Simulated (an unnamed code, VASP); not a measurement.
## Te2Mo in VASP and in the unnamed code

```
CELL_PARAMETERS angstrom
3.43996 0.00000 0.00000
0.00000 6.29324 0.00000
0.00000 0.00000 13.33606
ATOMIC_POSITIONS crystal
Te 0.50000 0.71201 0.90224
Te 0.00000 0.28799 0.40224
Te 0.00000 0.64189 0.66021
Te 0.50000 0.35811 0.16021
Te 0.50000 0.14505 0.61214
Te 0.00000 0.85495 0.11214
Te 0.00000 0.20585 0.85475
Te 0.50000 0.79415 0.35475
Mo 0.00000 0.46443 0.01463
Mo 0.50000 0.53557 0.51463
Mo 0.50000 0.10247 0.00024
Mo 0.00000 0.89753 0.50024
```

Alike in both runs: functional LDA; k mesh 10 × 6 × 4; occupations gaussian, width 0.1 eV; no spin polarisation.

The unnamed code relaxed the structure, and its values are those at the end. VASP's run is a single point on that final structure, the one shown.

|  | VASP | unnamed code |
| --- | --- | --- |
| version | VASP 6.6.1 | unnamed code |
| potentials or method | VASP PAW LDA potentials, release 64 (Te, Mo_sv) | scalar-relativistic, plane waves, PAW |
| plane-wave cutoff (eV) | 500 | 420 |
| valence electrons in the cell | 104 | 184 |

The unnamed code gave:

* gap on the k mesh at the Fermi level (eV): none
* pressure (GPa): 0.0
* rms of the force components (eV/Å): 0.000

What did VASP give for the same quantities?

gap on the k mesh at the Fermi level (eV): none; pressure (GPa): 0.2; rms of the force components (eV/Å): 0.024.

LDA's correlation is that of Perdew and Zunger in VASP and of Perdew and Wang (1992) in the unnamed code. A gap of «none» marks a metal or a gap that the smearing closes. VASP's potentials hold 104 valence electrons a cell and the unnamed code's 184, so a difference there can come from the potentials and not from the codes.

Spin-orbit coupling is off throughout.

Cost of the runs:

|  | VASP | unnamed code |
| --- | --- | --- |
| wall time | not given | 207 s |
| run on | 1 core | 8 threads |
| processor | AMD EPYC 9R45 (Zen 5) | Intel Xeon Platinum 8259CL (Skylake/Cascade Lake) |
| launch command | `mpirun -np 1 vasp_std > vasp.out` | `dft run input.yaml --threads 8 --pin off --max-ram 22528MiB --backend cpu --events-out ev --progress --plain --runs-dir out` |

Each run was timed once on a shared host, so it is rough. The unnamed code's time covers its whole relaxation, of 7 steps. The unnamed code was a development build.
